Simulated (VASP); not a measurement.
A run of VASP 6.6.1 is set up as follows.

The input INCAR:

```
PREC = Accurate
ENCUT = 600
EDIFF = 1E-6
ISMEAR = 0
SIGMA = 0.2
LREAL = F
LASPH = T
NELM = 120
ALGO = Normal
ISIF = 2
LWAVE = F
LCHARG = T
GGA = PE
LELF = T
LVHAR = T
NBANDS = 25
GGA_COMPAT = F
```

KPOINTS

```
regular mesh
0
Gamma
  6 6 4
```

Contents of POSCAR:

```
Be4Se
1.0
   -3.9999277379      0.0000000000      0.0000000000
    0.0000000000      0.0000000000     -3.9999277379
    0.0000000000     -7.9998554759      0.0000000000
Be Se
8 2
Direct
    0.6913568002      0.6913568002      0.8456784001
    0.6913568002      0.6913568002      0.3456784001
    0.3086431998      0.6913568002      0.6543215999
    0.3086431998      0.6913568002      0.1543215999
    0.3086431998      0.3086431998      0.8456784001
    0.3086431998      0.3086431998      0.3456784001
    0.6913568002      0.3086431998      0.6543215999
    0.6913568002      0.3086431998      0.1543215999
    1.0000000000      1.0000000000      1.0000000000
    1.0000000000      1.0000000000      0.5000000000
```

Potentials or basis: VASP PAW PBE potentials, release 64 (Be, Se).

Command:

```bash
$ cat potpaw_PBE.64/Be/POTCAR potpaw_PBE.64/Se/POTCAR > POTCAR
$ mpirun -np 1 vasp_std > vasp.out
```

Question: Predict the band gap on the k mesh.

Answer: Zero (bands 14 and 15 overlap by 1.86 eV).

Question: Predict the pressure.

Answer: 0.1 GPa.

Forces on the atoms (eV/Å):
```
Be   0.004  0.017  0.004
Be   0.004  0.017  0.004
Be  -0.004 -0.017  0.004
Be  -0.004 -0.017  0.004
Be  -0.004  0.017 -0.004
Be  -0.004  0.017 -0.004
Be   0.004 -0.017 -0.004
Be   0.004 -0.017 -0.004
Se   0.000  0.000  0.000
Se   0.000  0.000  0.000
```

Cost: the PBE single point behind this (10 atoms in its input) took 79 s on one MPI rank of Intel Xeon (Emerald Rapids). The host was shared with other jobs.
